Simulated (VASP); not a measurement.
# BaBe3H6 (Pmma) in VASP: a series of runs, part 2 of 2

VASP 6.6.1.

## 3. Single point, PBE

This run uses another cell than the first one, of 9.94 Å³/atom.

File INCAR:

```
SYSTEM = BaBe3H6
PREC     = Accurate       ! precision mode
ENCUT    = 520            ! plane-wave cutoff, eV
EDIFF    = 1E-6           ! SCF threshold, eV
ISMEAR   = 0              ! smearing method
SIGMA    = 0.1            ! smearing width, eV
LREAL    = Auto         
LASPH    = .TRUE.         ! aspherical terms in the spheres
NELM     = 100            ! most SCF steps
ALGO     = Normal         ! electronic algorithm
ISIF     = 2              ! what is computed and relaxed
LWAVE    = .FALSE.        ! write WAVECAR
LCHARG   = .FALSE.        ! write CHGCAR
GGA      = PE             ! functional
NBANDS   = 38             ! bands
```

File KPOINTS:

```
regular mesh
0
G
  4 6 4
  0 0 0
```

File POSCAR:

```
BaBe3H6
1.0
    8.1939457431      0.0000000000      0.0000000000
    0.0000000000      4.2066867538      0.0000000000
    0.0000000000      0.0000000000      5.7674351614
Ba Be H
2 6 12
Direct
    0.7500000000      0.0000000000      0.0364321597
    0.2500000000      0.0000000000      0.9635678403
    0.4553969627      0.5000000000      0.2748480469
    0.5446030373      0.5000000000      0.7251519531
    0.9553969627      0.5000000000      0.7251519531
    0.0446030373      0.5000000000      0.2748480469
    0.0000000000      0.0000000000      0.5000000000
    0.5000000000      0.0000000000      0.5000000000
    0.5000000000      0.5000000000      0.0000000000
    0.2500000000      0.5000000000      0.2500284110
    0.5717483774      0.2506489526      0.3435006197
    0.5717483774      0.7493510474      0.3435006197
    0.7500000000      0.5000000000      0.7499715890
    0.4282516226      0.2506489526      0.6564993803
    0.4282516226      0.7493510474      0.6564993803
    0.0000000000      0.5000000000      0.0000000000
    1.0717483774      0.2506489526      0.6564993803
    1.0717483774      0.7493510474      0.6564993803
   -0.0717483774      0.2506489526      0.3435006197
   -0.0717483774      0.7493510474      0.3435006197
```

Potentials or basis: VASP PAW PBE potentials, release 64 (Ba_sv, Be, H).

Started as:

```
$ cat potpaw_PBE.64/Ba_sv/POTCAR potpaw_PBE.64/Be/POTCAR potpaw_PBE.64/H/POTCAR > POTCAR
$ mpirun -np 1 vasp_std > vasp.out
```

Wall time 6.6 min (1 thread of Intel Xeon Platinum 8259CL at 2.50GHz (Skylake/Cascade Lake), shared host); peak memory 0.39 GiB.

The run converged. Its results:

```
Free energy            : -65.9190 eV
Pressure               : 0.4 GPa
Largest force          : 0.075 eV/Å
Band gap on the k mesh : zero (bands 22 and 23 overlap by 0.24 eV)
```

Forces on the atoms (eV/Å):
```
Ba   0.000  0.000 -0.075
Ba   0.000  0.000  0.075
Be  -0.019  0.000 -0.031
Be   0.019  0.000  0.031
Be  -0.019  0.000  0.031
Be   0.019  0.000 -0.031
Be   0.000  0.000  0.000
Be   0.000  0.000  0.000
H    0.000  0.000  0.000
H    0.000  0.000  0.023
H    0.008  0.021 -0.001
H    0.008 -0.021 -0.001
H    0.000  0.000 -0.023
H   -0.008  0.021  0.001
H   -0.008 -0.021  0.001
H    0.000  0.000  0.000
H    0.008  0.021  0.001
H    0.008 -0.021  0.001
H   -0.008  0.021 -0.001
H   -0.008 -0.021 -0.001
```

Stress tensor (GPa, compression positive):
```
0.45 0.00 0.00
0.00 0.38 0.00
0.00 0.00 0.34
```

Levels at points of the mesh, in eV from the Fermi level:
| k point | band 18 | band 19 | band 20 | band 21 | band 22 | band 23 | band 24 | band 25 | band 26 | band 27 |
| --- | --- | --- | --- | --- | --- | --- | --- | --- | --- | --- |
| (0.00, 0.00, 0.00) | -4.91 | -2.89 | -2.41 | -1.01 | -0.91 | -0.09 | 0.68 | 1.52 | 1.73 | 1.85 |
| (0.50, 0.00, 0.00) | -5.47 | -2.68 | -2.68 | -0.75 | -0.75 | 0.03 | 0.03 | 1.81 | 1.81 | 2.39 |
| (0.00, 0.50, 0.00) | -5.30 | -5.14 | -4.98 | -1.68 | -0.19 | -0.16 | 0.95 | 1.82 | 2.37 | 2.58 |
| (0.50, 0.50, 0.00) | -5.62 | -5.12 | -5.12 | -0.78 | -0.78 | 0.87 | 0.87 | 1.22 | 1.22 | 2.79 |
| (0.00, 0.00, 0.50) | -4.35 | -3.03 | -2.62 | -0.99 | -0.33 | 0.06 | 0.40 | 1.10 | 1.57 | 1.57 |
| (0.50, 0.00, 0.50) | -4.56 | -2.81 | -2.81 | -1.18 | -1.18 | 0.94 | 0.94 | 1.27 | 1.27 | 2.02 |
| (0.00, 0.50, 0.50) | -5.18 | -3.26 | -3.02 | -1.16 | 0.02 | 0.09 | 0.64 | 1.20 | 1.54 | 1.72 |
| (0.50, 0.50, 0.50) | -5.61 | -3.25 | -3.25 | -0.72 | -0.72 | 0.85 | 0.85 | 1.14 | 1.14 | 2.00 |

Caveat: spin-orbit coupling is left out, which moves the levels of the heavy elements.

## 4. Single point, PBE

This run uses another cell than the first one, of 9.95 Å³/atom.

File INCAR:

```
PREC = Accurate
ENCUT = 520
EDIFF = 1E-6
ISMEAR = 0
SIGMA = 0.1
LREAL = Auto
LASPH = T
NELM = 100
ALGO = Normal
ISIF = 2
LWAVE = F
LCHARG = F
GGA = PE
NBANDS = 38
```

File KPOINTS:

```
regular mesh
0
Gamma
  6 10 8
```

File POSCAR:

```
BaBe3H6
1.0
    8.2373066166      0.0000000000      0.0000000000
    0.0000000000      4.2005806521      0.0000000000
    0.0000000000      0.0000000000      5.7528382718
Ba Be H
2 6 12
Direct
    0.7500000000      0.0000000000      0.0339594109
    0.2500000000      0.0000000000      0.9660405891
    0.4550697745      0.5000000000      0.2739445042
    0.5449302255      0.5000000000      0.7260554958
    0.9550697745      0.5000000000      0.7260554958
    0.0449302255      0.5000000000      0.2739445042
    0.0000000000      0.0000000000      0.5000000000
    0.5000000000      0.0000000000      0.5000000000
    0.5000000000      0.5000000000      0.0000000000
    0.2500000000      0.5000000000      0.2498005309
    0.5715037354      0.2505887987      0.3421832232
    0.5715037354      0.7494112013      0.3421832232
    0.7500000000      0.5000000000      0.7501994691
    0.4284962646      0.2505887987      0.6578167768
    0.4284962646      0.7494112013      0.6578167768
    0.0000000000      0.5000000000      0.0000000000
    0.0715037354      0.2505887987      0.6578167768
    0.0715037354      0.7494112013      0.6578167768
    0.9284962646      0.2505887987      0.3421832232
    0.9284962646      0.7494112013      0.3421832232
```

Started as:

```
$ cat potpaw_PBE.64/Ba_sv/POTCAR potpaw_PBE.64/Be/POTCAR potpaw_PBE.64/H/POTCAR > POTCAR
$ mpirun -np 1 vasp_std > vasp.out
```

Run time: 22 min. Hardware: 1 thread of Intel Xeon Platinum 8259CL at 2.50GHz (Skylake/Cascade Lake), shared host; peak memory 0.66 GiB.

The run converged. Its results:

```yaml
Free_energy: -65.9221 eV
Pressure: 0.4 GPa
Largest_force: 0.044 eV/Å
Band_gap_on_the_k_mesh: zero (bands 22 and 23 overlap by 0.20 eV)
```

Forces in eV/Å, atoms in the order of the input:
```
Ba   0.000  0.000 -0.044
Ba   0.000  0.000  0.044
Be   0.018  0.000  0.000
Be  -0.018  0.000  0.000
Be   0.018  0.000  0.000
Be  -0.018  0.000  0.000
Be   0.000  0.000  0.000
Be   0.000  0.000  0.000
H    0.000  0.000  0.000
H    0.000  0.000  0.028
H   -0.017  0.014  0.017
H   -0.017 -0.014  0.017
H    0.000  0.000 -0.028
H    0.017  0.014 -0.017
H    0.017 -0.014 -0.017
H    0.000  0.000  0.000
H   -0.017  0.014 -0.017
H   -0.017 -0.014 -0.017
H    0.017  0.014  0.017
H    0.017 -0.014  0.017
```

Stress tensor (GPa, compression positive):
```
0.40 0.00 0.00
0.00 0.49 0.00
0.00 0.00 0.34
```

Levels at points of the mesh, in eV from the Fermi level:
```tsv
k point	band 19	band 20	band 21	band 22	band 23	band 24	band 25	band 26
(0.00, 0.00, 0.00)	-2.85	-2.37	-1.01	-0.92	-0.05	0.63	1.57	1.76
(0.50, 0.00, 0.00)	-2.64	-2.64	-0.77	-0.77	0.05	0.05	1.81	1.81
(0.00, 0.50, 0.00)	-5.12	-4.99	-1.65	-0.25	-0.15	0.93	1.81	2.35
(0.50, 0.50, 0.00)	-5.10	-5.10	-0.77	-0.77	0.84	0.84	1.23	1.23
(0.00, 0.00, 0.50)	-3.01	-2.60	-0.99	-0.37	0.09	0.45	1.11	1.53
(0.50, 0.00, 0.50)	-2.79	-2.79	-1.19	-1.19	0.99	0.99	1.31	1.31
(0.00, 0.50, 0.50)	-3.23	-2.99	-1.13	-0.04	0.07	0.69	1.22	1.57
(0.50, 0.50, 0.50)	-3.22	-3.22	-0.71	-0.71	0.82	0.82	1.19	1.19
```

Caveat: spin-orbit coupling is left out, which moves the levels of the heavy elements.

## 5. Summary

```tsv
cell	k mesh	gap on the mesh (eV)	pressure (GPa)	largest force (eV/Å)
a = 7.286, b = 3.501, c = 5.024 Å, 20 atoms, atomic positions A	4 × 6 × 4	none	67.8	1.12
a = 8.194, b = 4.207, c = 5.767 Å, 20 atoms, atomic positions B	4 × 6 × 4	none	0.4	0.08
a = 8.237, b = 4.201, c = 5.753 Å, 20 atoms, atomic positions C	6 × 10 × 8	none	0.4	0.04
```

Alike in all rows: task single point; level PBE; potentials or basis VASP PAW PBE potentials, release 64 (Ba_sv, Be, H); no spin polarisation; cutoff (eV) 520; smearing gaussian 0.1 eV.

Caveats: spin-orbit coupling is left out, which moves the levels of the heavy elements; the stress differs along the axes, from 61 to 72 GPa (at least some runs); forces of over 1 eV/Å act on the atoms, so gaps and moduli don't describe the material at rest (at least some runs).

Total energies depend on the potentials used, so only differences within one code and one set of settings carry meaning.
